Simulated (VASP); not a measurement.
# AcI2: single point with PBEsol

Crystal: AcI2.

```
Ac I
1.0
     0.00000    4.30538    4.30538
     4.30538    0.00000    4.30538
     4.30538    4.30538    0.00000
Ac I
1 2
Cartesian
  0.0000 0.0000 0.0000
  2.1527 2.1527 2.1527
  6.4581 6.4581 6.4581
```

```
Program                : VASP 6.6.1
Task                   : single point
Functional             : PBEsol
Potentials or basis    : VASP PAW PBE potentials, release 64 (Ac, I)
Cutoff                 : 520 eV
k mesh                 : 4 × 4 × 4
Occupations            : gaussian, width 0.05 eV
Spin                   : no spin polarisation
Dipole correction      : no
Further INCAR settings : ALGO = Normal; EDIFF = 1e-07; NBANDS = 20
```

```yaml
Pressure: -4.9 GPa
Band_gap_on_the_k_mesh: zero (an odd number of electrons rules out a gap without spin polarisation)
```

Levels at points of the mesh, in eV from the Fermi level:
```
           k point  band 8  band 9  band 10  band 11  band 12  band 13  band 14  band 15  band 16  band 17
(0.00, 0.00, 0.00)   -5.26   -5.26    -3.77    -3.77    -3.77    -0.76    -0.09    -0.09     2.26     2.26
(0.50, 0.00, 0.00)   -4.81   -4.81    -4.55    -4.37    -4.37     0.25     0.25     0.70     1.41     1.65
(0.50, 0.50, 0.00)   -5.01   -5.01    -3.87    -3.87    -3.50    -0.53     0.49     0.68     1.27     1.27
```

It took 36 s on 1 thread of Intel(R) Xeon(R) Platinum 8488C (Sapphire Rapids), with other jobs on the host, peak memory 0.32 GiB.

Caveat: the cell stands under tension; the PAW data sets were made with another functional, which shifts forces and pressure a little; spin-orbit coupling is left out, which moves the levels of the heavy elements; an odd number of electrons without spin polarisation forces a metal; a magnetic or distorted state may lie lower.
